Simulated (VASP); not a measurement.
# Sr (Fm-3m) in VASP: notebook

The runs below take Sr through single point, with PBE.

Program: VASP 6.6.1. These are calculated values, not measurements. Logs are shortened: lines on timing, memory, paths and dates and some standing lists are left out, and cuts for length are marked.

## (1) The cell of the first run

It takes space group Fm-3m (No. 225, cubic). Conventional cell: a = 5.598 Å, b = 5.598 Å, c = 5.598 Å, α = 90.00°, β = 90.00°, γ = 90.00°. Sr (site symmetry m-3m) has 12 Sr at 3.96 Å within 5.2 Å.

## (2) Single point, PBE (strain -0.080 along x and y, -0.080 along z)

Input file INCAR:

```
PREC = Accurate
ENCUT = 520
EDIFF = 1E-6
ISMEAR = 0
SIGMA = 0.15
LREAL = F
LASPH = T
NELM = 100
ALGO = Normal
ISIF = 2
LWAVE = F
LCHARG = F
GGA = PE
NBANDS = 11
```

Input file KPOINTS:

```
regular mesh
0
Gamma
  14 14 14
```

Input file POSCAR:

```
Sr
1.0
    0.0000000000      2.7989620000      2.7989620000
    2.7989620000      0.0000000000      2.7989620000
    2.7989620000      2.7989620000      0.0000000000
Sr
1
Direct
    0.0000000000      0.0000000000      0.0000000000
```

Potentials or basis: VASP PAW PBE potentials, release 64 (Sr_sv).

On the command line:

```
> cat potpaw_PBE.64/Sr_sv/POTCAR > POTCAR
> mpirun -np 1 vasp_std > vasp.out
```

OUTCAR:

```text
PREC = Accurate
   ENCUT = 520
   EDIFF = 1E-6
   ISMEAR = 0
   LREAL = F
   LASPH = T
   NELM = 100
   ISIF = 2
   GGA = PE

 ion  position               nearest neighbor table
   1  0.000  0.000  0.000-

  LATTYP: Found a face centered cubic cell.
 ALAT       =     5.5979240000

  Lattice vectors:

 A1 = (   0.0000000000,   2.7989620000,   2.7989620000)
 A2 = (   2.7989620000,   0.0000000000,   2.7989620000)
 A3 = (   2.7989620000,   2.7989620000,   0.0000000000)

Analysis of symmetry for initial positions (statically):
=====================================================================
 Subroutine PRICEL returns:
 Original cell was already a primitive cell.

 Routine SETGRP: Setting up the symmetry group for a
 face centered cubic supercell.

 Subroutine GETGRP returns: Found 48 space group operations
 (whereof 48 operations were pure point group operations)
 out of a pool of 48 trial point group operations.

The static configuration has the point symmetry O_h .

Analysis of symmetry for dynamics (positions and initial velocities):
=====================================================================
 Subroutine PRICEL returns:
 Original cell was already a primitive cell.

 Routine SETGRP: Setting up the symmetry group for a
 face centered cubic supercell.

 Subroutine GETGRP returns: Found 48 space group operations
 (whereof 48 operations were pure point group operations)
 out of a pool of 48 trial point group operations.

The dynamic configuration has the point symmetry O_h .

 Subroutine INISYM returns: Found 48 space group operations
 (whereof 48 operations are pure point group operations),
 and found     1 'primitive' translations

----------------------------------------------------------------------------------------

                                     Primitive cell

  volume of cell :      43.8552

  direct lattice vectors                    reciprocal lattice vectors
     0.000000000  2.798962000  2.798962000    -0.178637652  0.178637652  0.178637652
     2.798962000  0.000000000  2.798962000     0.178637652 -0.178637652  0.178637652
     2.798962000  2.798962000  0.000000000     0.178637652  0.178637652 -0.178637652

  length of vectors
     3.958330021  3.958330021  3.958330021     0.309409490  0.309409490  0.309409490

  position of ions in fractional coordinates (direct lattice)
     0.000000000  0.000000000  0.000000000

  ion indices of the primitive-cell ions
[... 74 lines left out ...]
   EDIFF  = 0.1E-05   stopping-criterion for ELM
   LREAL  =      F    real-space projection
   EDIFFG = 0.1E-04   stopping-criterion for IOM
   NSW    =      0    number of steps for IOM
   IBRION =     -1    ionic relax: 0-MD 1-quasi-New 2-CG
   NFREE  =      0    steps in history (QN), initial steepest desc. (CG)
   ISIF   =      2    stress and relaxation
   ISYM   =      2    0-nonsym 1-usesym 2-fastsym
   POTIM  = 0.5000    time-step for ionic-motion
   TEBEG  =    0.0;   TEEND  =   0.0 temperature during run
   PSTRESS=    0.0 pullay stress
   NELECT =      10.0000    total number of electrons
   NUPDOWN=      -1.0000    fix difference up-down
   EMIN   =  10.00;   EMAX   =-10.00  energy-range for DOS
   EFERMI =   0.00;   METHOD = LEGACY
   ISMEAR =     0;   SIGMA  =   0.15  broadening in eV -4-tet -1-fermi 0-gaus
   EFERMI_NEDOS =   21; number of points for ismear=-14 and -15
   IALGO  =     38    algorithm
   IMIX   =      4    mixing-type and parameters
     AMIX     =   0.40;   BMIX     =  1.00
     AMIX_MAG =   1.60;   BMIX_MAG =  1.00
  volume/ion in A,a.u.               =      43.86       295.95
  Fermi-wavevector in a.u.,A,eV,Ry     =   1.000156  1.890021 13.610077  1.000312
  Thomas-Fermi vector in A             =   2.132494
   LORBIT       =      0    0 simple, 1 ext, 2 COOP (PROOUT), +10 PAW based schemes
   GGA     = PE    functional components
   LHFCALC =     F    Hartree Fock is set to
   AEXX    =    0.0000 exact exchange contribution
   IVDW    =     0    specifies the selected vdW correction
   LEPSILON=     F    determine dielectric tensor
   LRPA    =     F    only Hartree local field effects (RPA)
 non-spin polarized calculation
 Gauss-broadening in eV      SIGMA  =   0.15
  energy-cutoff  :      520.00
  volume of cell :       43.86
 maximum number of plane-waves:      1243
 NGX is ok and might be reduce to    30

 number of electron      10.0000000 magnetization

 Free energy of the ion-electron system (eV)
  ---------------------------------------------------
  ext. energy  EPLUGINS =         0.00000000
  ---------------------------------------------------
  free energy    TOTEN  =        -1.53272385 eV

  energy without entropy =       -1.52460693  energy(sigma->0) =       -1.52866539

 E-fermi :   2.4489     XC(G=0):  -8.0711

 val. band max:        2.3609311231   @ k =  -0.2857   0.4286   0.2143
 cond. band min:       2.5356052278   @ k =  -0.3571   0.2857   0.1429
 fundamental gap:      0.1746741047
 Fermi energy:         2.4488510025

 k-point     1 :       0.0000    0.0000    0.0000
  band No.  band energies     occupation
      1     -33.7794      2.00000
      2     -15.5974      2.00000
      3     -15.5974      2.00000
      4     -15.5974      2.00000
      5      -1.5354      2.00000
      6       5.0102      0.00000
      7       5.0102      0.00000
      8       5.0102      0.00000
      9       6.8760      0.00000
     10       6.8760      0.00000
     11      10.2637      0.00000
[... 309 lines left out ...]
 k-point    24 :       0.2857    0.1429    0.0000
  band No.  band energies     occupation
      1     -33.7559      2.00000
      2     -15.8136      2.00000
      3     -15.6545      2.00000
      4     -15.6503      2.00000
      5      -0.1651      2.00000
      6       3.6461      0.00000
      7       4.8753      0.00000
      8       5.4927      0.00000
      9       6.1754      0.00000
     10       7.4003      0.00000
     11      11.1255      0.00000

 [... further k-points ...]
[... 5 lines left out ...]
  --------------------------------------------------------------------------------------
  -------------------------------------------------------------------------------------
  Total        1.0496826      1.0496826      1.0496826     -0.0000000      0.0000000     -0.0000000
  in kB       38.3484280     38.3484280     38.3484280     -0.0000000      0.0000000     -0.0000000
  external PRESSURE =      38.3484280 kB  Pullay stress =       0.0000000 kB

 VOLUME and BASIS-vectors are now :
 -----------------------------------------------------------------------------
  energy-cutoff  :      520.00
  volume of cell :       43.86
      direct lattice vectors                 reciprocal lattice vectors
     0.000000000  2.798962000  2.798962000    -0.178637652  0.178637652  0.178637652
     2.798962000  0.000000000  2.798962000     0.178637652 -0.178637652  0.178637652
     2.798962000  2.798962000  0.000000000     0.178637652  0.178637652 -0.178637652

 POSITION                                       TOTAL-FORCE (eV/Angst)
 -----------------------------------------------------------------------------------
      0.00000      0.00000      0.00000         0.000000      0.000000      0.000000
 -----------------------------------------------------------------------------------
    total drift:                               -0.000000     -0.000000     -0.000000

  FREE ENERGIE OF THE ION-ELECTRON SYSTEM (eV)
  ---------------------------------------------------
  free  energy   TOTEN  =        -1.5327238469 eV

  energy  without entropy=       -1.5246069283  energy(sigma->0) =       -1.52866539
```

OSZICAR:

```text
N       E                     dE             d eps       ncg     rms          rms(c)
DAV:   1     0.342243150393E+02    0.34224E+02   -0.51053E+03  2296   0.819E+02
DAV:   2    -0.112975218428E-02   -0.34225E+02   -0.33715E+02  2692   0.154E+02
DAV:   3    -0.146645338143E+01   -0.14653E+01   -0.14503E+01  3277   0.234E+01
DAV:   4    -0.153851911255E+01   -0.72066E-01   -0.71926E-01  2915   0.455E+00
DAV:   5    -0.154067525280E+01   -0.21561E-02   -0.21560E-02  3278   0.599E-01    0.131E+01
DAV:   6    -0.153577229718E+01    0.49030E-02   -0.52898E-03  3301   0.794E-01    0.757E+00
DAV:   7    -0.153270491635E+01    0.30674E-02   -0.10363E-02  3471   0.106E+00    0.213E-01
DAV:   8    -0.153270534371E+01   -0.42736E-06   -0.26777E-04  3032   0.121E-01    0.496E-02
DAV:   9    -0.153272109700E+01   -0.15753E-04   -0.39669E-05  3425   0.334E-02    0.197E-02
DAV:  10    -0.153272430337E+01   -0.32064E-05   -0.47641E-06  2727   0.177E-02    0.649E-03
DAV:  11    -0.153272384685E+01    0.45652E-06   -0.29057E-07  1453   0.384E-03
   1 F= -.15327238E+01 E0= -.15286654E+01  d E =-.811692E-02
```

Run time: 87 s. Hardware: 1 thread of Intel Xeon 8259CL, shared host; peak memory 0.17 GiB.

Results:

* Free energy: -1.5327 eV
* Pressure: 3.8 GPa

Caveat: the cell differs from its parent crystal (strain -0.080 along x and y, -0.080 along z); the cell stands under pressure.

## (3) Single point, PBE (strain +0.080 along x and y, +0.080 along z)

Input file INCAR:

```
SYSTEM = Sr
ALGO = Fast ; EDIFF = 1E-6
ENCUT = 520 ; GGA = PE
ISIF = 2 ; ISMEAR = 0
LASPH = .TRUE. ; LCHARG = .TRUE.
LELF = .TRUE. ; LREAL = .FALSE.
LVHAR = .TRUE. ; LWAVE = .FALSE.
NBANDS = 11 ; NELM = 60
PREC = Accurate ; SIGMA = 0.15
```

Input file KPOINTS:

```
k-points
0
G
  14 14 14
  0 0 0
```

Input file POSCAR:

```
Sr
1.0
    0.0000000000      3.2857380000      3.2857380000
    3.2857380000      0.0000000000      3.2857380000
    3.2857380000      3.2857380000      0.0000000000
Sr
1
Direct
    0.0000000000      0.0000000000      0.0000000000
```

Potentials or basis: VASP PAW PBE potentials, release 64 (Sr_sv).

On the command line:

```
> cat potpaw_PBE.64/Sr_sv/POTCAR > POTCAR
> mpirun -np 1 vasp_std > vasp.out
```

Run time: 3.4 min. Hardware: 1 thread of Intel Xeon 8259CL, shared host; peak memory 0.22 GiB.

Results (log left out):

- Free energy: -1.5284 eV
- Pressure: -2.0 GPa
- Band gap on the k mesh: zero (bands 5 and 6 overlap by 0.29 eV)

Levels at points of the mesh, in eV from the Fermi level:
```tsv
k point	band 1	band 2	band 3	band 4	band 5	band 6	band 7	band 8	band 9	band 10
(0.00, 0.00, 0.00)	-37.12	-19.02	-19.02	-19.02	-3.22	2.08	2.08	2.08	3.19	3.19
(0.50, 0.00, 0.00)	-37.11	-19.10	-19.03	-19.03	-0.99	-0.11	1.97	1.97	3.95	3.95
(0.50, 0.50, 0.00)	-37.11	-19.09	-19.05	-19.05	-0.39	0.53	0.66	3.96	4.15	4.21
```

Caveat: the cell differs from its parent crystal (strain +0.080 along x and y, +0.080 along z).
